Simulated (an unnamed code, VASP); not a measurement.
Two plane-wave programs on MgCd3O4

```
Mg Cd O
1.0
     3.30768    0.00000    0.00000
     0.00000    3.30768    0.00000
     0.00000    0.00000    9.33048
Mg Cd O
1 3 4
Cartesian
  0.0000 0.0000 0.0000
  1.6538 1.6538 2.2701
  0.0000 0.0000 4.6652
  1.6538 1.6538 7.0604
  0.0000 0.0000 2.1670
  1.6538 1.6538 4.6652
  0.0000 0.0000 7.1635
  1.6538 1.6538 0.0000
```

Alike in both runs: task single point; functional PBE; k mesh 6 × 6 × 2; occupations gaussian, width 0.1 eV; no spin polarisation.

|  | VASP | unnamed code |
| --- | --- | --- |
| version | VASP 6.6.1 | unnamed code |
| potentials or method | VASP PAW PBE potentials, release 64 (Mg_sv, Cd_sv_GW, O) | scalar-relativistic, plane waves, PAW |
| plane-wave cutoff (eV) | 840 | 420 |
| valence electrons in the cell | 94 | 94 |

The unnamed code gave:

| Item | Value |
| --- | --- |
| gap on the k mesh at the Fermi level (eV) | none |
| pressure (GPa) | 0.0 |
| rms of the force components (eV/Å) | 0.007 |

**Question.** Which values does VASP return?

**Answer.** gap on the k mesh at the Fermi level (eV): none; pressure (GPa): -0.1; rms of the force components (eV/Å): 0.005.

Atom by atom the forces differ by 0.003 eV/Å (rms over components). A gap of «none» marks a metal or a gap that the smearing closes.

How long it took:

- unnamed code: 1.6 s of wall time on 4 threads of an Arm Neoverse V1, started by `dft run input.yaml --threads 4 --pin off --max-ram 8192MiB --backend cpu --events-out ev --progress --plain --runs-dir out`.

Each time is that of a single run on a host shared with other jobs, which can slow it. A run may also have computed things that aren't shown. The unnamed code was a development build. These times show the scale of the cost.
